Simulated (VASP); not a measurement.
# RbCl (Fm-3m) in VASP: a series of runs, part 2 of 2

VASP 6.6.1. Earlier steps stand in the parts before.

## Step 3: Single point, PBEsol, non-collinear spin, zero start, spin-orbit coupling

This run uses another cell than the first one, of 35.80 Å³/atom.

INCAR reads:

```
SYSTEM = RbCl
PREC = Accurate
ENCUT = 500
EDIFF = 1E-6
ISMEAR = 0
SIGMA = 0.05
LREAL = .False.
LASPH = .True.
NELM = 200
ALGO = Normal
ISIF = 2
LWAVE = .False.
LCHARG = .False.
MAGMOM = 0 0 0 0 0 0
LORBIT = 11
LSORBIT = .True.
GGA_COMPAT = .False.
LORBMOM = .True.
GGA = PS
NBANDS = 28
```

KPOINTS reads:

```
Automatic mesh
0
Gamma
  7 7 7
  0 0 0
```

POSCAR reads:

```
RbCl
1.0
    0.0000000000      3.2956827511      3.2956827511
    3.2956827511      0.0000000000      3.2956827511
    3.2956827511      3.2956827511      0.0000000000
Rb Cl
1 1
Direct
    0.0000000000      0.0000000000      0.0000000000
    0.5000000000      0.5000000000      0.5000000000
```

Potentials or basis: VASP PAW PBE potentials, release 64 (Rb_sv, Cl).

The run is started by

```sh
cat potpaw_PBE.64/Rb_sv/POTCAR potpaw_PBE.64/Cl/POTCAR > POTCAR
mpirun -np 1 vasp_ncl > vasp.out
```

Run time: 52 s. Hardware: 1 thread of Intel Xeon 6975P-C (Granite Rapids), shared host; peak memory 0.4 GiB.

Results (log left out):

```yaml
Free_energy: -6.9211 eV
Pressure: -0.3 GPa
Net_moment: 0.00 μB per cell
Valence_electrons_inside_the_program's_atomic_spheres: Rb 7.31; Cl 5.11
```

Moments on the atoms (μB; x, y, z):
```
Rb  0.00 0.00 0.00
Cl  0.00 0.00 0.00
```

Caveat: the PAW data sets were made with another functional, which shifts forces and pressure a little.

## Step 4: Single point, PBEsol, non-collinear spin, zero start, spin-orbit coupling

This run uses another cell than the first one, of 36.50 Å³/atom.

INCAR reads:

```
SYSTEM = RbCl
PREC = Accurate
ENCUT = 500
EDIFF = 1E-6
ISMEAR = 0
SIGMA = 0.05
LREAL = .FALSE.
LASPH = .TRUE.
NELM = 200
ALGO = Normal
ISIF = 2
LWAVE = .FALSE.
LCHARG = .FALSE.
MAGMOM = 0 0 0 0 0 0
LORBIT = 11
LSORBIT = .TRUE.
GGA_COMPAT = .FALSE.
LORBMOM = .TRUE.
GGA = PS
NBANDS = 28
```

KPOINTS reads:

```
regular mesh
0
G
  7 7 7
  0 0 0
```

POSCAR reads:

```
RbCl
1.0
    0.0000000000      3.3170838881      3.3170838881
    3.3170838881      0.0000000000      3.3170838881
    3.3170838881      3.3170838881      0.0000000000
Rb Cl
1 1
Direct
    0.0000000000      0.0000000000      0.0000000000
    0.5000000000      0.5000000000      0.5000000000
```

Potentials or basis: VASP PAW PBE potentials, release 64 (Rb_sv, Cl).

The run is started by

```sh
cat potpaw_PBE.64/Rb_sv/POTCAR potpaw_PBE.64/Cl/POTCAR > POTCAR
mpirun -np 1 vasp_ncl > vasp.out
```

OUTCAR:

```text
SYSTEM = RbCl
   PREC = Accurate
   ENCUT = 500
   EDIFF = 1E-6
   ISMEAR = 0
   LREAL = .FALSE.
   LASPH = .TRUE.
   NELM = 200
   ISIF = 2
   LORBIT = 11
   LSORBIT = .TRUE.
   GGA = PS

 ion  position               nearest neighbor table
   1  0.000  0.000  0.000-   2 3.32   2 3.32   2 3.32   2 3.32   2 3.32   2 3.32
   2  0.500  0.500  0.500-   1 3.32   1 3.32   1 3.32   1 3.32   1 3.32   1 3.32

  LATTYP: Found a face centered cubic cell.
 ALAT       =     6.6341677762

  Lattice vectors:

 A1 = (   0.0000000000,   3.3170838881,   3.3170838881)
 A2 = (   3.3170838881,   0.0000000000,   3.3170838881)
 A3 = (   3.3170838881,   3.3170838881,   0.0000000000)

Analysis of symmetry for initial positions (statically):
=====================================================================
 Subroutine PRICEL returns:
 Original cell was already a primitive cell.

 Routine SETGRP: Setting up the symmetry group for a
 face centered cubic supercell.

[... 882 lines left out ...]
     0.0000000     0.0000000     0.0000000     0.0000000     0.0000000     0.0000000     0.0000000
     0.0000000     0.0000000     0.0000000     0.0000000     0.0000000     0.0000000     0.0000000
     0.0000000     0.0000000     0.0000000     0.0000000     0.0000000     0.0000000     0.0000000
     0.0000000     0.0000000     0.0000000     0.0000000     0.0000000     0.0000000     0.0000000
     0.0000000     0.0000000     0.0000000     0.0000000     0.0000000     0.0000000     0.0000000
     0.0000000     0.0000000     0.0000000     0.0000000     0.0000000     0.0000000     0.0000000

 Ion:    2  E_soc:     -0.0030267
 l=   1
     0.0000000    -0.0005044    -0.0005044
    -0.0005044     0.0000000    -0.0005044
    -0.0005044    -0.0005044     0.0000000
 l=   2
     0.0000000     0.0000000     0.0000000     0.0000000     0.0000000
     0.0000000     0.0000000     0.0000000     0.0000000     0.0000000
     0.0000000     0.0000000     0.0000000     0.0000000     0.0000000
     0.0000000     0.0000000     0.0000000     0.0000000     0.0000000
     0.0000000     0.0000000     0.0000000     0.0000000     0.0000000
 l=   3
     0.0000000     0.0000000     0.0000000     0.0000000     0.0000000     0.0000000     0.0000000
     0.0000000     0.0000000     0.0000000     0.0000000     0.0000000     0.0000000     0.0000000
     0.0000000     0.0000000     0.0000000     0.0000000     0.0000000     0.0000000     0.0000000
     0.0000000     0.0000000     0.0000000     0.0000000     0.0000000     0.0000000     0.0000000
     0.0000000     0.0000000     0.0000000     0.0000000     0.0000000     0.0000000     0.0000000
     0.0000000     0.0000000     0.0000000     0.0000000     0.0000000     0.0000000     0.0000000
     0.0000000     0.0000000     0.0000000     0.0000000     0.0000000     0.0000000     0.0000000

 total charge

# of ion       s       p       d       tot
------------------------------------------
    1        1.937   5.353   0.022   7.311
    2        1.579   3.531   0.000   5.110
--------------------------------------------------
tot          3.515   8.884   0.022  12.421

 magnetization (x)

# of ion       s       p       d       tot
------------------------------------------
    1        0.000   0.000   0.000   0.000
    2        0.000   0.000   0.000   0.000
--------------------------------------------------
tot          0.000   0.000   0.000   0.000

 magnetization (y)

# of ion       s       p       d       tot
------------------------------------------
    1       -0.000  -0.000   0.000  -0.000
    2        0.000   0.000   0.000   0.000
--------------------------------------------------
tot         -0.000  -0.000   0.000  -0.000

 magnetization (z)

# of ion       s       p       d       tot
------------------------------------------
    1        0.000  -0.000   0.000   0.000
    2        0.000   0.000   0.000   0.000
--------------------------------------------------
tot          0.000  -0.000   0.000   0.000
```

OSZICAR:

```text
N       E                     dE             d eps       ncg     rms          rms(c)
DAV:   1     0.946035916695E+02    0.94604E+02   -0.66587E+03  1120   0.961E+02
DAV:   2     0.728706595715E+00   -0.93875E+02   -0.87636E+02  1520   0.190E+02
DAV:   3    -0.706269916274E+01   -0.77914E+01   -0.77539E+01  1540   0.550E+01
DAV:   4    -0.723117668450E+01   -0.16848E+00   -0.16824E+00  1640   0.763E+00
DAV:   5    -0.723383642204E+01   -0.26597E-02   -0.26595E-02  1444   0.833E-01    0.332E+00
DAV:   6    -0.692204916559E+01    0.31179E+00   -0.45661E-01  1312   0.348E+00    0.245E+00
DAV:   7    -0.690231965680E+01    0.19730E-01   -0.11858E-01  1400   0.184E+00    0.158E+00
DAV:   8    -0.690982986672E+01   -0.75102E-02   -0.13326E-02  1620   0.563E-01    0.869E-01
DAV:   9    -0.691587393030E+01   -0.60441E-02   -0.48067E-03  1220   0.497E-01    0.151E-01
DAV:  10    -0.691677426916E+01   -0.90034E-03   -0.84478E-04  1396   0.159E-01    0.748E-02
DAV:  11    -0.691719798340E+01   -0.42371E-03   -0.37208E-04  1176   0.122E-01    0.154E-02
DAV:  12    -0.691720781803E+01   -0.98346E-05   -0.88445E-06  1584   0.179E-02    0.684E-03
DAV:  13    -0.691721620854E+01   -0.83905E-05   -0.76557E-06  1180   0.164E-02    0.384E-03
DAV:  14    -0.691721747094E+01   -0.12624E-05   -0.17632E-06  1076   0.787E-03    0.165E-03
DAV:  15    -0.691721748836E+01   -0.17425E-07   -0.87791E-08   972   0.211E-03
   1 F= -.69172175E+01 E0= -.69172175E+01  d E =-.797228E-15  mag=     0.0000     0.0000    -0.0000
```

Run time: 53 s. Hardware: 1 thread of Intel Xeon 6975P-C (Granite Rapids), shared host; peak memory 0.4 GiB.

Results:

* Free energy: -6.9172 eV
* Pressure: -0.6 GPa
* Net moment: 0.00 μB per cell
* Valence electrons inside the program's atomic spheres: Rb 7.31; Cl 5.11

Moments on the atoms (μB; x, y, z):
```
Rb  0.00 0.00 0.00
Cl  0.00 0.00 0.00
```

Caveat: the PAW data sets were made with another functional, which shifts forces and pressure a little.

## Step 5: Single point, PBEsol, non-collinear spin, zero start, spin-orbit coupling

This run uses another cell than the first one, of 37.20 Å³/atom.

INCAR reads:

```
SYSTEM = RbCl
ALGO = Normal
EDIFF = 1E-6
ENCUT = 500
GGA = PS
GGA_COMPAT = .FALSE.
ISIF = 2
ISMEAR = 0
LASPH = .TRUE.
LCHARG = .FALSE.
LORBIT = 11
LORBMOM = .TRUE.
LREAL = .FALSE.
LSORBIT = .TRUE.
LWAVE = .FALSE.
MAGMOM = 0 0 0 0 0 0
NBANDS = 28
NELM = 200
PREC = Accurate
SIGMA = 0.05
```

KPOINTS reads:

```
k-points
0
G
  7 7 7
  0 0 0
```

POSCAR reads:

```
RbCl
1.0
    0.0000000000      3.3382123806      3.3382123806
    3.3382123806      0.0000000000      3.3382123806
    3.3382123806      3.3382123806      0.0000000000
Rb Cl
1 1
Direct
    0.0000000000      0.0000000000      0.0000000000
    0.5000000000      0.5000000000      0.5000000000
```

The run is started by

```sh
cat potpaw_PBE.64/Rb_sv/POTCAR potpaw_PBE.64/Cl/POTCAR > POTCAR
mpirun -np 1 vasp_ncl > vasp.out
```

Wall time 61 s (1 thread of Intel Xeon 6975P-C (Granite Rapids), shared host); peak memory 0.4 GiB.

The run converged. Its results:

| Property | Result |
| --- | --- |
| Free energy | -6.9111 eV |
| Pressure | -0.9 GPa |
| Net moment | 0.00 μB per cell |
| Valence electrons inside the program's atomic spheres | Rb 7.31; Cl 5.11 |

Moments on the atoms (μB; x, y, z):
```
Rb  0.00 0.00 0.00
Cl  0.00 0.00 0.00
```

Caveat: the PAW data sets were made with another functional, which shifts forces and pressure a little.

## Step 6: Summary

```tsv
cell	pressure (GPa)	moment (μB)
a = 4.630 Å, angles 60.0°, 2 atoms	0.0	0.00
a = 4.661 Å, angles 60.0°, 2 atoms	-0.3	0.00
a = 4.691 Å, angles 60.0°, 2 atoms	-0.6	0.00
a = 4.721 Å, angles 60.0°, 2 atoms	-0.9	0.00
```

Alike in all rows: task single point; level PBEsol; potentials or basis VASP PAW PBE potentials, release 64 (Rb_sv, Cl); spin non-collinear, zero start, SOC; k mesh 7 × 7 × 7; cutoff (eV) 500; smearing gaussian 0.05 eV.

Caveats: the PAW data sets were made with another functional, which shifts forces and pressure a little.

Total energies depend on the potentials used, so only differences within one code and one set of settings carry meaning.
